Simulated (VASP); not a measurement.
# Cr (Fm-3m) in VASP: further runs

Cr is run at these levels: r2SCAN; tasks: single point.

All numbers are computed with VASP 6.6.1; they aren't measurements. Logs are shortened: lines on timing, memory, paths and dates and some standing lists are left out, and cuts for length are marked.

### 1 The cell of the first run

Symmetry: Fm-3m, No. 225, cubic system. The conventional cell has a = 3.596 Å, b = 3.596 Å, c = 3.596 Å, α = 90.00°, β = 90.00°, γ = 90.00°. Within 3.4 Å of Cr (site symmetry m-3m) lie 12 Cr at 2.54 Å.

### 2 Single point, r2SCAN

POSCAR

```
Cr
1.0
    0.0000000000      1.7981060837      1.7981060837
    1.7981060837      0.0000000000      1.7981060837
    1.7981060837      1.7981060837      0.0000000000
Cr
1
Direct
    0.0000000000      0.0000000000      0.0000000000
```

INCAR.step1

```
ALGO = Normal
EDIFF = 1E-4
ENCUT = 520
GGA = PE
ISMEAR = 0
LASPH = True
LCHARG = False
LREAL = False
LWAVE = True
NBANDS = 12
NELM = 100
PREC = Accurate
SIGMA = 0.05
```

INCAR.step2

```
ALGO = Normal
EDIFF = 1E-6
ENCUT = 520
ISIF = 2
ISMEAR = 0
ISTART = 1
LASPH = True
LCHARG = False
LMIXTAU = True
LREAL = False
LWAVE = False
METAGGA = R2SCAN
NBANDS = 12
NELM = 100
PREC = Accurate
SIGMA = 0.05
```

KPOINTS

```
k-points
0
Gamma
  20 20 20
```

Potentials or basis: VASP PAW PBE potentials, release 64 (Cr_pv).

Started as:

```console
$ cat potpaw_PBE.64/Cr_pv/POTCAR > POTCAR
$ cp INCAR.step1 INCAR
$ mpirun -np 1 vasp_std > vasp.out
$ cp INCAR.step2 INCAR
$ mpirun -np 1 vasp_std > vasp.out
```

OUTCAR:

```text
EDIFF = 1E-6
   ENCUT = 520
   ISIF = 2
   ISMEAR = 0
   ISTART = 1
   LASPH = True
   LREAL = False
   METAGGA = R2SCAN
   NELM = 100
   PREC = Accurate

 ion  position               nearest neighbor table
   1  0.000  0.000  0.000-

  LATTYP: Found a face centered cubic cell.
 ALAT       =     3.5962121674

  Lattice vectors:

 A1 = (   0.0000000000,   1.7981060837,   1.7981060837)
 A2 = (   1.7981060837,   0.0000000000,   1.7981060837)
 A3 = (   1.7981060837,   1.7981060837,   0.0000000000)

Analysis of symmetry for initial positions (statically):
=====================================================================
 Subroutine PRICEL returns:
 Original cell was already a primitive cell.

 Routine SETGRP: Setting up the symmetry group for a
 face centered cubic supercell.

 Subroutine GETGRP returns: Found 48 space group operations
 (whereof 48 operations were pure point group operations)
 out of a pool of 48 trial point group operations.

The static configuration has the point symmetry O_h .

Analysis of symmetry for dynamics (positions and initial velocities):
=====================================================================
 Subroutine PRICEL returns:
 Original cell was already a primitive cell.

 Routine SETGRP: Setting up the symmetry group for a
 face centered cubic supercell.

 Subroutine GETGRP returns: Found 48 space group operations
 (whereof 48 operations were pure point group operations)
 out of a pool of 48 trial point group operations.

The dynamic configuration has the point symmetry O_h .

 Subroutine INISYM returns: Found 48 space group operations
 (whereof 48 operations are pure point group operations),
 and found     1 'primitive' translations

----------------------------------------------------------------------------------------

                                     Primitive cell

  volume of cell :      11.6272

  direct lattice vectors                    reciprocal lattice vectors
     0.000000000  1.798106084  1.798106084    -0.278070357  0.278070357  0.278070357
     1.798106084  0.000000000  1.798106084     0.278070357 -0.278070357  0.278070357
     1.798106084  1.798106084  0.000000000     0.278070357  0.278070357 -0.278070357

  length of vectors
     2.542906010  2.542906010  2.542906010     0.481631986  0.481631986  0.481631986

  position of ions in fractional coordinates (direct lattice)
     0.000000000  0.000000000  0.000000000

  ion indices of the primitive-cell ions
   primitive index   ion index
                 1           1

----------------------------------------------------------------------------------------

 KPOINTS: k-points

Automatic generation of k-mesh.
 Grid dimensions read from file:
 generate k-points for:   20   20   20

 Generating k-lattice:

  Cartesian coordinates                     Fractional coordinates (reciprocal lattice)
    -0.013903518  0.013903518  0.013903518     0.050000000  0.000000000  0.000000000
     0.013903518 -0.013903518  0.013903518     0.000000000  0.050000000  0.000000000
     0.013903518  0.013903518 -0.013903518     0.000000000  0.000000000  0.050000000

  Length of vectors
     0.024081599  0.024081599  0.024081599

  Shift w.r.t. Gamma in fractional coordinates (k-lattice)
     0.000000000  0.000000000  0.000000000

 Subroutine IBZKPT returns following result:
 ===========================================

 Found    256 irreducible k-points:

 Following reciprocal coordinates:
            Coordinates               Weight
  0.000000  0.000000  0.000000      1.000000
  0.050000  0.000000  0.000000      8.000000
  0.100000  0.000000  0.000000      8.000000
  0.150000  0.000000  0.000000      8.000000
  0.200000  0.000000  0.000000      8.000000
  0.250000  0.000000  0.000000      8.000000
[... 16 lines left out ...]
 -0.400000  0.050000  0.000000     24.000000
 -0.350000  0.050000  0.000000     24.000000
 [... further k-points ...]
   k-points           NKPTS =    256   k-points in BZ     NKDIM =    256   number of bands    NBANDS=     12
   number of dos      NEDOS =    301   number of ions     NIONS =      1
   total plane-waves  NPLWV =   8000
   dimension x,y,z NGX =    20 NGY =   20 NGZ =   20
   dimension x,y,z NGXF=    40 NGYF=   40 NGZF=   40
   ions per type =               1
   NGX,Y,Z   is equivalent  to a cutoff of  13.08, 13.08, 13.08 a.u.
   NGXF,Y,Z  is equivalent  to a cutoff of  26.15, 26.15, 26.15 a.u.
 SYSTEM =  unknown system
   PREC   = accura    normal or accurate (medium, high low for compatibility)
   ISTART =      1    job   : 0-new  1-cont  2-samecut
   ICHARG =      0    charge: 1-file 2-atom 10-const
   ISPIN  =      1    spin polarized calculation?
   LNONCOLLINEAR =      F non collinear calculations
   LSORBIT =      F    spin-orbit coupling
   LASPH  =      T    aspherical Exc in radial PAW
   ENCUT  =  520.0 eV  38.22 Ry    6.18 a.u.   4.73  4.73  4.73*2*pi/ulx,y,z
   NELM   =    100;   NELMIN=  2; NELMDL=  0     # of ELM steps
   EDIFF  = 0.1E-05   stopping-criterion for ELM
   LREAL  =      F    real-space projection
   EDIFFG = 0.1E-04   stopping-criterion for IOM
   NSW    =      0    number of steps for IOM
   IBRION =     -1    ionic relax: 0-MD 1-quasi-New 2-CG
   NFREE  =      0    steps in history (QN), initial steepest desc. (CG)
   ISIF   =      2    stress and relaxation
   ISYM   =      2    0-nonsym 1-usesym 2-fastsym
   POTIM  = 0.5000    time-step for ionic-motion
   TEBEG  =    0.0;   TEEND  =   0.0 temperature during run
   PSTRESS=    0.0 pullay stress
   NELECT =      12.0000    total number of electrons
   NUPDOWN=      -1.0000    fix difference up-down
   EMIN   =  10.00;   EMAX   =-10.00  energy-range for DOS
   EFERMI =   0.00;   METHOD = LEGACY
   ISMEAR =     0;   SIGMA  =   0.05  broadening in eV -4-tet -1-fermi 0-gaus
   EFERMI_NEDOS =   21; number of points for ismear=-14 and -15
   IALGO  =     38    algorithm
   IMIX   =      4    mixing-type and parameters
     AMIX     =   0.40;   BMIX     =  1.00
     AMIX_MAG =   1.60;   BMIX_MAG =  1.00
  volume/ion in A,a.u.               =      11.63        78.46
  Fermi-wavevector in a.u.,A,eV,Ry     =   1.654410  3.126382 37.240153  2.737074
  Thomas-Fermi vector in A             =   2.742682
   LORBIT       =      0    0 simple, 1 ext, 2 COOP (PROOUT), +10 PAW based schemes
   METAGGA = R2SCAN    functional components
   LHFCALC =     F    Hartree Fock is set to
   AEXX    =    0.0000 exact exchange contribution
   IVDW    =     0    specifies the selected vdW correction
   LEPSILON=     F    determine dielectric tensor
   LRPA    =     F    only Hartree local field effects (RPA)
 non-spin polarized calculation
 Gauss-broadening in eV      SIGMA  =   0.05
  energy-cutoff  :      520.00
  volume of cell :       11.63
 maximum number of plane-waves:       331
   NGX =  9   NGY =  9   NGZ =  9

 number of electron      12.0000009 magnetization

 Free energy of the ion-electron system (eV)
  ---------------------------------------------------
  ext. energy  EPLUGINS =         0.00000000
  ---------------------------------------------------
  free energy    TOTEN  =       -14.35166342 eV

  energy without entropy =      -14.34975993  energy(sigma->0) =      -14.35071168

 E-fermi :  10.5752     XC(G=0): -14.9215

 val. band max:       10.5648826235   @ k =   0.2500   0.1500   0.0500
 cond. band min:      10.5753146918   @ k =   0.2000   0.1500   0.0500
 fundamental gap:      0.0104320683
 Fermi energy:        10.5751691578

 k-point     1 :       0.0000    0.0000    0.0000
  band No.  band energies     occupation
      1     -33.3784      2.00000
      2     -33.3784      2.00000
      3     -33.3784      2.00000
      4       2.4435      2.00000
      5      10.0954      2.00000
      6      10.0954      2.00000
      7      10.0954      2.00000
      8      12.1635      0.00000
      9      12.1635      0.00000
     10      14.1193      0.00000
     11      31.1017      0.00000
     12      37.3998      0.00000

 k-point     2 :       0.0500    0.0000    0.0000
  band No.  band energies     occupation
      1     -33.4024      2.00000
      2     -33.3814      2.00000
      3     -33.3813      2.00000
      4       2.5519      2.00000
      5      10.0410      2.00000
      6      10.1318      2.00000
      7      10.1318      2.00000
      8      12.1422      0.00000
      9      12.1422      0.00000
     10      14.1189      0.00000
     11      31.1487      0.00000
     12      36.3885      0.00000

 k-point     3 :       0.1000    0.0000    0.0000
  band No.  band energies     occupation
      1     -33.4719      2.00000
      2     -33.3900      2.00000
      3     -33.3899      2.00000
      4       2.8705      2.00000
      5       9.8911      2.00000
      6      10.2304      2.00000
      7      10.2304      2.00000
      8      12.0906      0.00000
      9      12.0906      0.00000
     10      14.1182      0.00000
     11      31.1856      0.00000
     12      34.5526      0.00000
[... 286 lines left out ...]
 k-point    23 :      -0.4000    0.0500    0.0000
  band No.  band energies     occupation
      1     -34.2529      2.00000
      2     -33.5128      2.00000
      3     -33.4878      2.00000
      4       6.3221      2.00000
      5      10.0420      2.00000
      6      10.1872      2.00000
      7      10.4573      1.99914
      8      13.0116      0.00000
      9      13.4707      0.00000
     10      14.0803      0.00000
     11      21.7034      0.00000
     12      30.2936      0.00000

 k-point    24 :      -0.3500    0.0500    0.0000
  band No.  band energies     occupation
      1     -34.1649      2.00000
      2     -33.5037      2.00000
      3     -33.4729      2.00000
      4       6.1289      2.00000
      5       9.8311      2.00000
      6      10.1837      2.00000
      7      10.2818      2.00000
      8      12.7065      0.00000
      9      13.2003      0.00000
     10      14.0959      0.00000
     11      23.1509      0.00000
     12      30.6659      0.00000

 [... further k-points ...]

------------------------ aborting loop because EDIFF is reached ----------------------------------------

  FORCE on cell =-STRESS in cart. coord.  units (eV):
  Direction    XX          YY          ZZ          XY          YZ          ZX
  --------------------------------------------------------------------------------------
  -------------------------------------------------------------------------------------
  Total        0.0530687      0.0530687      0.0530687     -0.0000000      0.0000000     -0.0000000
  in kB        7.3126191      7.3126191      7.3126191     -0.0000000      0.0000000     -0.0000000
  external PRESSURE =       7.3126191 kB  Pullay stress =       0.0000000 kB

 VOLUME and BASIS-vectors are now :
 -----------------------------------------------------------------------------
  energy-cutoff  :      520.00
  volume of cell :       11.63
      direct lattice vectors                 reciprocal lattice vectors
     0.000000000  1.798106084  1.798106084    -0.278070357  0.278070357  0.278070357
     1.798106084  0.000000000  1.798106084     0.278070357 -0.278070357  0.278070357
     1.798106084  1.798106084  0.000000000     0.278070357  0.278070357 -0.278070357

 POSITION                                       TOTAL-FORCE (eV/Angst)
 -----------------------------------------------------------------------------------
      0.00000      0.00000      0.00000        -0.000000     -0.000000     -0.000000
 -----------------------------------------------------------------------------------
    total drift:                                0.000000      0.000000      0.000000

  FREE ENERGIE OF THE ION-ELECTRON SYSTEM (eV)
  ---------------------------------------------------
  free  energy   TOTEN  =       -14.3516634226 eV

  energy  without entropy=      -14.3497599306  energy(sigma->0) =      -14.35071168
```

Wall time 54 s (1 thread of Intel Xeon 6975P-C (Granite Rapids), shared host); peak memory 0.15 GiB.

Results:

```yaml
Free_energy: -14.3517 eV
Pressure: 0.7 GPa
Band_gap_on_the_k_mesh: zero (band 6 reaches 13.40 eV, above the bottom of band 7 at 10.10 eV)
```

Levels at points of the mesh, in eV from the Fermi level:
```
           k point  band 2  band 3  band 4  band 5  band 6  band 7  band 8  band 9  band 10  band 11
(0.00, 0.00, 0.00)  -43.95  -43.95   -8.13   -0.48   -0.48   -0.48    1.59    1.59     3.54    20.53
(0.50, 0.00, 0.00)  -44.07  -44.07   -4.26   -0.51   -0.51    0.68    2.74    2.74     3.47    10.01
(0.50, 0.50, 0.00)  -44.28  -44.28   -4.37   -3.58    2.83    2.99    2.99    3.47     3.79    13.09
```

Caveat: the PAW data sets were made with another functional, which shifts forces and pressure a little; the run has no spin polarisation. Spin polarisation is off, so any magnetic state and its effect on volume and gap are missing.

### 3 Single point, r2SCAN, collinear spin, ferromagnetic start

This run uses another cell than the first one, of 11.46 Å³/atom, 0.985 times its volume.

POSCAR

```
Cr
1.0
    0.0000000000      1.7892703198      1.7892703198
    1.7892703198      0.0000000000      1.7892703198
    1.7892703198      1.7892703198      0.0000000000
Cr
1
Direct
    0.0000000000      0.0000000000      0.0000000000
```

INCAR.step1

```
SYSTEM = Cr
ALGO = Normal
EDIFF = 1E-4
ENCUT = 520
GGA = PE
ISMEAR = 0
ISPIN = 2
LASPH = .True.
LCHARG = .False.
LMAXMIX = 4
LREAL = .False.
LWAVE = .True.
MAGMOM = 0.05
NBANDS = 16
NELM = 150
PREC = Accurate
SIGMA = 0.05
```

INCAR.step2

```
SYSTEM = Cr
ALGO = Normal
EDIFF = 1E-7
ENCUT = 520
ISIF = 2
ISMEAR = 0
ISPIN = 2
ISTART = 1
LASPH = .True.
LCHARG = .False.
LMAXMIX = 4
LMIXTAU = .True.
LORBIT = 11
LREAL = .False.
LWAVE = .False.
MAGMOM = 0.05
METAGGA = R2SCAN
NBANDS = 16
NELM = 150
PREC = Accurate
SIGMA = 0.05
```

KPOINTS

```
k-points
0
Gamma
  20 20 20
  0 0 0
```

Potentials or basis: VASP PAW PBE potentials, release 64 (Cr_pv).

Started as:

```console
$ cat potpaw_PBE.64/Cr_pv/POTCAR > POTCAR
$ cp INCAR.step1 INCAR
$ mpirun -np 1 vasp_std > vasp.out
$ cp INCAR.step2 INCAR
$ mpirun -np 1 vasp_std > vasp.out
```

OUTCAR:

```text
SYSTEM = Cr
   EDIFF = 1E-7
   ENCUT = 520
   ISIF = 2
   ISMEAR = 0
   ISPIN = 2
   ISTART = 1
   LASPH = .True.
   LORBIT = 11
   LREAL = .False.
   METAGGA = R2SCAN
   NELM = 150
   PREC = Accurate

 ion  position               nearest neighbor table
   1  0.000  0.000  0.000-

  LATTYP: Found a face centered cubic cell.
 ALAT       =     3.5785406396

[... 1121 lines left out ...]
  FORCE on cell =-STRESS in cart. coord.  units (eV):
  Direction    XX          YY          ZZ          XY          YZ          ZX
  --------------------------------------------------------------------------------------
  -------------------------------------------------------------------------------------
  Total        0.3362617      0.3362617      0.3362617      0.0000000      0.0000000     -0.0000000
  in kB       47.0251375     47.0251375     47.0251375      0.0000000      0.0000000     -0.0000000
  external PRESSURE =      47.0251375 kB  Pullay stress =       0.0000000 kB

 VOLUME and BASIS-vectors are now :
 -----------------------------------------------------------------------------
  energy-cutoff  :      520.00
  volume of cell :       11.46
      direct lattice vectors                 reciprocal lattice vectors
     0.000000000  1.789270320  1.789270320    -0.279443522  0.279443522  0.279443522
     1.789270320  0.000000000  1.789270320     0.279443522 -0.279443522  0.279443522
     1.789270320  1.789270320  0.000000000     0.279443522  0.279443522 -0.279443522

 POSITION                                       TOTAL-FORCE (eV/Angst)
 -----------------------------------------------------------------------------------
      0.00000      0.00000      0.00000        -0.000000      0.000000     -0.000000
 -----------------------------------------------------------------------------------
    total drift:                                0.000000     -0.000000     -0.000000

  FREE ENERGIE OF THE ION-ELECTRON SYSTEM (eV)
  ---------------------------------------------------
  free  energy   TOTEN  =       -14.3487816817 eV

  energy  without entropy=      -14.3468540627  energy(sigma->0) =      -14.34781787

 total charge

# of ion       s       p       d       tot
------------------------------------------
    1        0.708   6.413   4.196  11.318

 magnetization (x)

# of ion       s       p       d       tot
------------------------------------------
    1       -0.000  -0.000  -0.000  -0.000
```

OUTCAR.step1:

```text
SYSTEM = Cr
   EDIFF = 1E-4
   ENCUT = 520
   GGA = PE
   ISMEAR = 0
   ISPIN = 2
   LASPH = .True.
[... 1150 lines left out ...]
 POSITION                                       TOTAL-FORCE (eV/Angst)
 -----------------------------------------------------------------------------------
      0.00000      0.00000      0.00000        -0.000000      0.000000      0.000000
 -----------------------------------------------------------------------------------
    total drift:                                0.000000     -0.000000      0.000000

  FREE ENERGIE OF THE ION-ELECTRON SYSTEM (eV)
  ---------------------------------------------------
  free  energy   TOTEN  =        -9.1138653336 eV

  energy  without entropy=       -9.1120010918  energy(sigma->0) =       -9.11293321
```

Wall time 3.1 min (1 thread of Intel Xeon 6975P-C (Granite Rapids), shared host); peak memory 0.19 GiB.

What came out:

- Free energy: -14.3488 eV
- Pressure: 4.7 GPa
- Band gap on the k mesh: zero (filled and empty bands overlap)
- Net moment: 0.00 μB per cell
- Valence electrons inside the program's atomic spheres: Cr 11.32

Caveat: the PAW data sets were made with another functional, which shifts forces and pressure a little.

[end of part 1 of 2]
